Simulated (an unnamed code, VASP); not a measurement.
**CuI: VASP beside the unnamed code**

The input POSCAR:

```
CuI
1.0
    0.0000000000      3.0120429050      3.0120429050
    3.0120429050      0.0000000000      3.0120429050
    3.0120429050      3.0120429050      0.0000000000
Cu I
1 1
Direct
    0.2500000000      0.2500000000      0.2500000000
    0.0000000000      0.0000000000      0.0000000000
```

The input INCAR.step1:

```
SYSTEM = CuI
ALGO = Normal
EDIFF = 1E-5
ENCUT = 520
GGA = PE
ISIF = 2
ISMEAR = 0
LASPH = .TRUE.
LCHARG = .FALSE.
LREAL = .FALSE.
LWAVE = .TRUE.
NBANDS = 16
NELM = 80
PREC = Accurate
SIGMA = 0.01
```

The input INCAR.step2:

```
SYSTEM = CuI
AEXX = 0.4
ALGO = Normal
EDIFF = 1E-7
ENCUT = 520
GGA = PE
HFSCREEN = 0.2078
ISIF = 2
ISMEAR = 0
ISTART = 1
LASPH = .TRUE.
LCHARG = .FALSE.
LHFCALC = .TRUE.
LREAL = .FALSE.
LWAVE = .FALSE.
NBANDS = 16
NELM = 80
PREC = Accurate
PRECFOCK = Normal
SIGMA = 0.01
```

Contents of KPOINTS:

```
k-points
0
G
  4 4 4
  0 0 0
```

Input for the unnamed code:

```yaml
crystal:
  lattice:
    - [0.0, 3.012042905, 3.012042905]
    - [3.012042905, 0.0, 3.012042905]
    - [3.012042905, 3.012042905, 0.0]
  atoms:
    - { symbol: Cu, position: [0.25, 0.25, 0.25] }
    - { symbol: I, position: [0.0, 0.0, 0.0] }
kpoints:
  mp_grid: { grid: [4, 4, 4] }
hamiltonian:
  xc:
    exchange: pbe
    correlation: pbe
    exx: { coeff: 0.4, omega: 0.2078 }
scf:
  occupations: { method: fixed }
  n_extra_bands: 4
output:
  forces: true
  stress: true
  eigenvalues: true
```

Alike in both runs: task single point; functional PBE-based screened hybrid with a share of 0.4 of exact exchange and HFSCREEN = 0.2078; k mesh 4 × 4 × 4; no spin polarisation.

```csv
,VASP,unnamed code
version,VASP 6.6.1,unnamed code
potentials or method,"VASP PAW PBE potentials, release 64 (Cu, I)",plane waves
plane-wave cutoff (eV),520,420
occupations,"gaussian, width 0.01 eV",fixed
valence electrons in the cell,18,36
```

VASP gave:

```
gap on the k mesh at the Fermi level (eV) : 3.50
pressure (GPa)                            : 1.6
```

Question: Which values does the unnamed code return?

Answer: gap on the k mesh at the Fermi level (eV): 3.59; pressure (GPa): 1.9.

VASP's potentials were made for PBE, not for PBE-based screened hybrid. VASP's potentials hold 18 valence electrons a cell and the unnamed code's 36, so a difference there can come from the potentials and not from the codes. The unnamed code's warnings: stress exchange threshold loose, stress scf threshold loose.

The k mesh is coarse, so the values compare programs but aren't converged. Spin-orbit coupling is off throughout.

Cost of the runs:

|  | VASP | unnamed code |
| --- | --- | --- |
| wall time | not given | 15 s |
| run on | 1 core | 4 threads |
| processor | Intel Xeon Platinum 8259CL (Skylake/Cascade Lake) | Arm Neoverse N1 |
| launch command | `mpirun -np 1 vasp_std > vasp.out` | `dft run input.yaml --threads 4 --pin off --max-ram 3686MiB --backend cpu --events-out ev --progress --plain --runs-dir out` |

Each run was timed once on a host shared with other jobs, which can slow it. A run may also have computed things that aren't shown. The unnamed code was a development build. These times show the scale of the cost.
